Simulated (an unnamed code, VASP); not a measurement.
**Zn15S17 in VASP and in the unnamed code**

```
S Zn
1.0
     3.84731    6.66374    0.00000
    -3.84731    6.66374    0.00000
     0.00000    4.44250   12.59321
S Zn
17 15
Direct
  0.39705 0.39697 0.80982
  0.64405 0.64395 0.06865
  0.64867 0.14621 0.05952
  0.14613 0.64882 0.05955
  0.14616 0.14614 0.05956
  0.89665 0.89684 0.31042
  0.90122 0.39578 0.30797
  0.39564 0.90139 0.30794
  0.39562 0.39578 0.30794
  0.48188 0.48245 0.55376
  0.47905 0.98226 0.55701
  0.98180 0.47949 0.55703
  0.98186 0.98230 0.55704
  0.06376 0.06384 0.80932
  0.04120 0.57103 0.81751
  0.57121 0.04067 0.81750
  0.57114 0.57133 0.81752
  0.41368 0.92371 0.73971
  0.92362 0.41374 0.73971
  0.92357 0.92370 0.73973
  0.00092 0.00112 0.99755
  0.99381 0.50064 0.00556
  0.50068 0.99369 0.00550
  0.50063 0.50073 0.00552
  0.58163 0.58175 0.25560
  0.58564 0.08397 0.24720
  0.08379 0.58581 0.24723
  0.08379 0.08393 0.24724
  0.83386 0.83431 0.49819
  0.82462 0.34047 0.49501
  0.33998 0.82519 0.49498
  0.33992 0.34042 0.49499
```

Alike in both runs: functional PBE; k mesh 2 × 2 × 2; occupations gaussian, width 0.01 eV; no spin polarisation.

The unnamed code relaxed the structure, and its values are those at the end. VASP's run is a single point on that final structure, the one shown.

```csv
,VASP,unnamed code
version,VASP 6.6.1,unnamed code
potentials or method,"VASP PAW PBE potentials, release 64 (S, Zn)","scalar-relativistic, plane waves, PAW"
plane-wave cutoff (eV),520,420
valence electrons in the cell,282,282
```

|  | VASP | unnamed code | unnamed code less VASP |
| --- | --- | --- | --- |
| gap on the k mesh at the Fermi level (eV) | 1.30 | 1.28 | -0.013 |
| rms of the force components (eV/Å) | 0.005 | 0.002 | -0.0035 |

The k mesh is coarse, so the values compare programs but aren't converged.

How long it took:

- unnamed code: 126 s of wall time on 4 threads of an Arm Neoverse V2, started by `dft run input.yaml --threads 4 --pin off --max-ram 10240MiB --backend cpu --events-out ev --progress --plain --runs-dir out`.

Each run was timed once on a host shared with other jobs, which can slow it. The unnamed code's time covers its whole relaxation, of 7 steps. The unnamed code was a development build.
